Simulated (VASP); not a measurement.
Input of a VASP 6.6.1 run:

File POSCAR:

```
Nb
1.0
    3.0509871709     -0.0251722469      0.5170212652
   -1.5472933907      2.6799907669      0.0000000000
    1.9064399766      1.1006836337      2.7141226295
Nb
1
Direct
    0.0000000000      0.0000000000      0.0000000000
```

INCAR.step1

```
PREC = Accurate ; ENCUT = 550
ISMEAR = 0 ; SIGMA = 0.1
LREAL = False ; LASPH = True
NELM = 120 ; NBANDS = 12
GGA = PE ; ALGO = Normal
EDIFF = 1E-5 ; LWAVE = True
LCHARG = False ; GGA_COMPAT = False
```

INCAR.step2

```
PREC = Accurate ; ENCUT = 550
EDIFF = 1E-6 ; ISMEAR = 0
SIGMA = 0.1 ; LREAL = False
LASPH = True ; NELM = 120
ALGO = Normal ; ISIF = 2
LWAVE = False ; LCHARG = False
METAGGA = R2SCAN ; LMIXTAU = True
NBANDS = 12 ; ISTART = 1
GGA_COMPAT = False
```

Contents of KPOINTS:

```
regular mesh
0
Gamma
  12 12 15
```

Potentials or basis: VASP PAW PBE potentials, release 64 (Nb_sv).

Command:

```bash
$ cat potpaw_PBE.64/Nb_sv/POTCAR > POTCAR
$ cp INCAR.step1 INCAR
$ mpirun -np 1 vasp_std > vasp.out
$ cp INCAR.step2 INCAR
$ mpirun -np 1 vasp_std > vasp.out
```

Task: Predict the band gap on the k mesh.

Result: Zero (an odd number of electrons rules out a gap without spin polarisation).

Task: Estimate the pressure.

Result: -2.3 GPa.

Stress tensor (GPa, compression positive):
```
-8.21 -8.77 -2.24
-8.77  1.92 -1.29
-2.24 -1.29 -0.59
```

Caveat: the stress differs along the axes, from -8 to 2 GPa; the PAW data sets were made with another functional, which shifts forces and pressure a little.

Time and hardware: the r2SCAN single point behind this took 8 min (wall time) on one MPI rank of virtual AMD Turin. The host was shared with other jobs.
